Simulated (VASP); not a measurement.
A run of VASP 6.6.1 is set up as follows.

The input POSCAR:

```
CuO
1.0
    2.3446500000     -1.7134000000      0.0000000000
    2.3446500000      1.7134000000      0.0000000000
   -0.8605543552      0.0000000000      5.0594363927
Cu O
2 2
Direct
    0.4968000000      0.0032000000      0.5000000000
    0.0032000000      0.4968000000      0.0000000000
    0.4056000000      0.5714000000      0.7537000000
    0.5714000000      0.4056000000      0.2537000000
```

INCAR.step1

```
SYSTEM = CuO
PREC = Accurate
ENCUT = 520
EDIFF = 1E-5
ISMEAR = -1
SIGMA = 0.05
LREAL = .FALSE.
LASPH = .TRUE.
NELM = 100
ALGO = Normal
ISIF = 2
LWAVE = .TRUE.
LCHARG = .FALSE.
GGA = PE
NBANDS = 25
KPAR = 4
```

The input INCAR.step2:

```
SYSTEM = CuO
PREC = Accurate
ENCUT = 520
EDIFF = 1E-7
ISMEAR = -1
SIGMA = 0.05
LREAL = .FALSE.
LASPH = .TRUE.
NELM = 100
ALGO = Normal
ISIF = 2
LWAVE = .FALSE.
LCHARG = .FALSE.
GGA = PE
LHFCALC = .TRUE.
AEXX = 0.25
PRECFOCK = Normal
ISTART = 1
NBANDS = 25
KPAR = 4
```

File KPOINTS:

```
Automatic mesh
0
G
  6 6 4
  0 0 0
```

Potentials or basis: VASP PAW PBE potentials, release 64 (Cu, O).

Command:

```console
$ cat potpaw_PBE.64/Cu/POTCAR potpaw_PBE.64/O/POTCAR > POTCAR
$ cp INCAR.step1 INCAR
$ mpirun -np 4 vasp_std > vasp.out
$ cp INCAR.step2 INCAR
$ mpirun -np 4 vasp_std > vasp.out
```

Q: Predict the band gap on the k mesh.

A: Zero (bands 17 and 18 overlap by 1.49 eV).

Q: Estimate the largest force.

A: 0.726 eV/Å.

Q: Estimate the pressure.

A: 0.6 GPa.

Stress tensor (GPa, compression positive):
```
 1.27  0.00 -1.29
 0.00  1.57  0.00
-1.29  0.00 -0.93
```

Caveat: the k points lie up to 0.38 Å⁻¹ apart, too coarse for converged energies and pressures of a metal; the PAW data sets were made with another functional, which shifts forces and pressure a little.

The PBE0 single point behind this (4 atoms in its input) took 2.1 h of wall time on 4 MPI ranks of Intel Xeon Platinum 8259CL (Skylake/Cascade Lake). The host was shared with other jobs, which can slow a run.
